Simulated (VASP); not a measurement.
Input of a VASP 6.6.1 run:

Contents of INCAR:

```
SYSTEM = TiCo3
PREC = Accurate
ENCUT = 520
EDIFF = 1E-6
ISMEAR = -1
SIGMA = 0.05
LREAL = .FALSE.
LASPH = .TRUE.
NELM = 60
ALGO = Normal
ISIF = 2
LWAVE = .FALSE.
LCHARG = .FALSE.
GGA = PS
NBANDS = 28
```

KPOINTS

```
regular mesh
0
G
  10 10 10
  0 0 0
```

The input POSCAR:

```
TiCo3
1.0
    3.7947537506      0.0000000000      0.0000000000
    0.0000000000      3.7947537506      0.0000000000
    0.0000000000      0.0000000000      3.7947537506
Ti Co
1 3
Direct
    0.0000000000      0.0000000000      0.0000000000
    0.0000000000      0.5000000000      0.5000000000
    0.5000000000      0.0000000000      0.5000000000
    0.5000000000      0.5000000000      0.0000000000
```

Potentials or basis: VASP PAW PBE potentials, release 64 (Ti_sv, Co).

Run with:

```bash
$ cat potpaw_PBE.64/Ti_sv/POTCAR potpaw_PBE.64/Co/POTCAR > POTCAR
$ mpirun -np 1 vasp_std > vasp.out
```

(1) Estimate the pressure.

(2) Estimate the band gap on the k mesh.

Answers

(1) -32.2 GPa.

(2) zero (an odd number of electrons rules out a gap without spin polarisation).

Caveat: the cell stands under tension; the PAW data sets were made with another functional, which shifts forces and pressure a little; the run has no spin polarisation.

Cost: the PBEsol single point behind this (4 atoms in its input) needed 98 s of wall time on one MPI rank of Intel Xeon 8259CL. The host was shared with other jobs, which can slow a run.
